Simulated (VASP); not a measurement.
Input of a VASP 6.6.1 run:

INCAR

```
SYSTEM = BeCd2S3
  PREC = Accurate
  ENCUT = 600
  EDIFF = 1E-6
  ISMEAR = 0
  SIGMA = 0.15
  LREAL = .FALSE.
  LASPH = .TRUE.
  NELM = 120
  ALGO = Normal
  ISIF = 2
  LWAVE = .FALSE.
  LCHARG = .TRUE.
  GGA = PE
  LELF = .TRUE.
  LVHAR = .TRUE.
  NBANDS = 31
  GGA_COMPAT = .FALSE.
```

KPOINTS

```
Automatic mesh
0
G
  4 3 2
  0 0 0
```

POSCAR

```
BeCd2S3
1.0
    3.6122081491      0.0000000000      0.0000000000
    0.0000000000      3.5427071694      0.0000000000
    0.0000000000      0.0000000000      9.7501510843
Be Cd S
1 2 3
Direct
    0.5000000000      0.0000000000      0.3147760245
    0.0000000000      0.0000000000     -0.0330374688
    0.0000000000      0.5000000000      0.6219255728
    0.5000000000      0.5000000000      0.8579203606
    0.5000000000      0.5000000000      0.2134125390
    0.5000000000      0.0000000000      0.5250029620
```

Potentials or basis: VASP PAW PBE potentials, release 64 (Be, Cd, S).

Run with:

```sh
$ cat potpaw_PBE.64/Be/POTCAR potpaw_PBE.64/Cd/POTCAR potpaw_PBE.64/S/POTCAR > POTCAR
$ mpirun -np 1 vasp_std > vasp.out
```

(1) Predict the pressure.

(2) What does it give for the largest force?

(3) What does it give for the band gap on the k mesh?

## Answers

(1) 0.3 GPa.

(2) 0.073 eV/Å.

(3) zero (bands 22 and 23 overlap by 0.01 eV).

Caveat: the k points lie up to 0.59 Å⁻¹ apart; semilocal functionals underestimate gaps, and a narrow one can read as zero.

Cost: the PBE single point behind this (6 atoms in its input) took 2.1 min of wall time on one MPI rank of Intel Xeon 8259CL. The host was shared with other jobs.
